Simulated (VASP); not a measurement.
Crystal: Cd.

```
Cd
1.0
    -1.78432    1.78432    1.78432
     1.78432   -1.78432    1.78432
     1.78432    1.78432   -1.78432
Cd
1
Direct
  0.00000 0.00000 0.00000
```

This isn't the form of Cd at room conditions, which is hcp.

```yaml
Program: VASP 6.6.1
Task: relaxation of cell and atoms
Functional: PBE
Dispersion: D3(BJ)
Potentials_or_basis: VASP PAW PBE potentials, release 64 (Cd)
Cutoff: 600 eV
k_mesh: 10 × 10 × 10
Occupations: fermi-dirac, width 0.05 eV
Spin: no spin polarisation
```

At the start: pressure -1.7 GPa; volume 22.72 Å³/atom.

**Question.** How do energy, volume and symmetry change on relaxing?

**Answer.** Over 3 steps the energy falls by 5.1 meV/atom and the volume is 21.80 Å³/atom (-4.1 %); space group Im-3m (No. 229, to 0.1 Å) before and after.

The path:
```csv
step,energy change (eV),largest force (eV/Å),pressure (GPa),volume (Å³)
1,0.0000,0.0000,-1.66,22.72
2,-0.0049,0.0000,-0.34,21.96
3,-0.0051,0.0000,0.00,21.80
```

Final structure:
```yaml
crystal:
  lattice:
    - [-1.75974, 1.75974, 1.75974]
    - [1.75974, -1.75974, 1.75974]
    - [1.75974, 1.75974, -1.75974]
  atoms:
    - { symbol: Cd, position: [0.00000, 0.00000, 0.00000] }
```

The PBE+D3(BJ) cell relaxation behind this took 18 s of wall time on one MPI rank of Intel Xeon Platinum 8488C (Sapphire Rapids). The command was `mpirun -np 1 vasp_std > vasp.out`. The host was shared with other jobs, which can slow a run.
